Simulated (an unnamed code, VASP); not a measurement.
GaN: VASP beside the unnamed code

The input INCAR:

```
SYSTEM = GaN
PREC = Accurate
ENCUT = 520
EDIFF = 1E-6
ISMEAR = 0
SIGMA = 0.05
LREAL = .False.
LASPH = .True.
NELM = 100
ALGO = Normal
ISIF = 2
LWAVE = .False.
LCHARG = .False.
LDIPOL = .True.
IDIPOL = 3
DIPOL = 0.5 0.5 0.327
GGA = PE
NBANDS = 46
```

File KPOINTS:

```
regular mesh
0
Gamma
  9 9 1
  0 0 0
```

POSCAR

```
GaN
1.0
    3.2184289305      0.0000000000      0.0000000000
   -1.6092144652      2.7872412141      0.0000000000
    0.0000000000      0.0000000000     33.2269510279
N Ga
4 4
Direct
    0.6850812513      0.3149187487      0.2085061204
    0.3518301322      0.6481698678      0.2874350117
    0.6853867714      0.3146132286      0.3666723934
    0.3519708345      0.6480291655      0.4455832034
    0.3517579049      0.6482420951      0.2099929407
    0.6851606276      0.3148393724      0.2870131915
    0.3520572580      0.6479427420      0.3670934340
    0.6852548108      0.3147451892      0.4441277160
```

Input for the unnamed code:

```yaml
crystal:
  lattice:
    - [3.2184289305, 0.0, 0.0]
    - [-1.6092144652, 2.7872412141, 0.0]
    - [0.0, 0.0, 33.2269510279]
  atoms:
    - { symbol: "N", position: [0.6850812513, 0.3149187487, 0.2085061204] }
    - { symbol: Ga, position: [0.3517579049, 0.6482420951, 0.2099929407] }
    - { symbol: "N", position: [0.3518301322, 0.6481698678, 0.2874350117] }
    - { symbol: Ga, position: [0.6851606276, 0.3148393724, 0.2870131915] }
    - { symbol: "N", position: [0.6853867714, 0.3146132286, 0.3666723934] }
    - { symbol: Ga, position: [0.352057258, 0.647942742, 0.367093434] }
    - { symbol: "N", position: [0.3519708345, 0.6480291655, 0.4455832034] }
    - { symbol: Ga, position: [0.6852548108, 0.3147451892, 0.444127716] }
basis:
  ecutwfc: 420
kpoints:
  mp_grid: { grid: [9, 9, 1] }
hamiltonian:
  xc: pbe
scf:
  occupations: { method: gaussian, width: 0.05 }
output:
  forces: true
  stress: true
  eigenvalues: true
  write_density: true
  write_potential: true
  elf: true
  volumetric_format: npy
efield:
  axis: 3
  dipole_correction: true
  ramp_width: 0.04
```

Alike in both runs: task single point; functional PBE; k mesh 9 × 9 × 1; occupations gaussian, width 0.05 eV; no spin polarisation.

|  | VASP | unnamed code |
| --- | --- | --- |
| version | VASP 6.6.1 | unnamed code |
| potentials or method | VASP PAW PBE potentials, release 64 (N, Ga_d) | scalar-relativistic, plane waves, PAW |
| plane-wave cutoff (eV) | 520 | 420 |
| valence electrons in the cell | 72 | 72 |

VASP gave:

| Item | Value |
| --- | --- |
| gap on the k mesh at the Fermi level (eV) | 2.06 |
| least direct gap on the mesh (eV) | 2.43 |

**Question.** Estimate the unnamed code's values.

**Answer.** gap on the k mesh at the Fermi level (eV): 2.06; least direct gap on the mesh (eV): 2.41.

The unnamed code's warnings: xc potential rough in thin density.

Time and hardware:

- unnamed code: 6 s of wall time on 4 threads of an AMD EPYC 9R14 (Zen 4), started by `dft run input.yaml --threads 4 --pin off --max-ram 10240MiB --backend cpu --events-out ev --progress --plain --runs-dir out`.

Each run was timed once on a shared host, so it is rough. A run may also have computed things that aren't shown. The unnamed code was a development build.
